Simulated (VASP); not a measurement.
Write the native input for VASP 6.6.1 that does the following.

* Task: relaxation of cell and atoms
* Functional: LDA
* Potentials or basis: VASP PAW LDA potentials, release 64 (Ca_sv, Mg)
* Cutoff: 600 eV
* k mesh: 5 × 5 × 3
* Occupations: gaussian, width 0.1 eV
* Spin: no spin polarisation
* Dipole correction: no
* Further INCAR settings: ALGO = Normal; EDIFF = 1e-07; IBRION = 2; EDIFFG = -0.01; NSW = 80; ISIF = 3

The structure of CaMg lies in POSCAR:

```
CaMg
1.0
    4.4600000000      0.0000000000      0.0000000000
   -2.2300000000      3.8624733009      0.0000000000
    0.0000000000      0.0000000000      7.1360000000
Ca Mg
2 2
Direct
    0.0000000000      0.0000000000      0.0000000000
    0.0000000000      0.0000000000      0.5000000000
    0.3333333333      0.6666666667      0.2500000000
    0.6666666667      0.3333333333      0.7500000000
```

The input as run:

INCAR

```
SYSTEM = CaMg
PREC     = Accurate       ! precision mode
ENCUT    = 600            ! plane-wave cutoff, eV
EDIFF    = 1E-7           ! SCF threshold, eV
ISMEAR   = 0              ! smearing method
SIGMA    = 0.1            ! smearing width, eV
LREAL    = .FALSE.        ! projectors in reciprocal space
LASPH    = .TRUE.         ! aspherical terms in the spheres
NELM     = 120            ! most SCF steps
ALGO     = Normal         ! electronic algorithm
ISIF     = 3              ! what is computed and relaxed
LWAVE    = .FALSE.        ! write WAVECAR
LCHARG   = .FALSE.        ! write CHGCAR
IBRION   = 2              ! ionic algorithm
NSW      = 80             ! ionic steps
EDIFFG   = -0.01          ! ionic threshold
GGA_COMPAT= .FALSE.      
NELMIN   = 4
```

KPOINTS

```
regular mesh
0
G
  5 5 3
  0 0 0
```

Potentials or basis: VASP PAW LDA potentials, release 64 (Ca_sv, Mg).

Run with:

```console
$ cat potpaw_LDA.64/Ca_sv/POTCAR potpaw_LDA.64/Mg/POTCAR > POTCAR
$ mpirun -np 1 vasp_std > vasp.out
```

Results of the run:

| Property | Result |
| --- | --- |
| Relaxed volume | 29.88 Å³/atom |
| Relaxed cell | a = 3.563 Å, b = 3.563 Å, c = 10.874 Å, α = 90.00°, β = 90.00°, γ = 120.00° |
| Space group after relaxing (to 0.1 Å) | P6_3/mmc (No. 194) |
| Energy gained by relaxing | 320.4 meV/atom |
| Ionic steps | 17 |
| Pressure after relaxing | 0.0 GPa |
| Band gap on the k mesh | zero (bands 12 and 13 overlap by 0.39 eV) |

Caveat: a cell axis changed by over 15 % at a fixed basis, so the end point is rough.

Run time: 6.4 min on 1 thread of Intel Xeon 8481C, with other jobs on the host, peak memory 0.23 GiB.
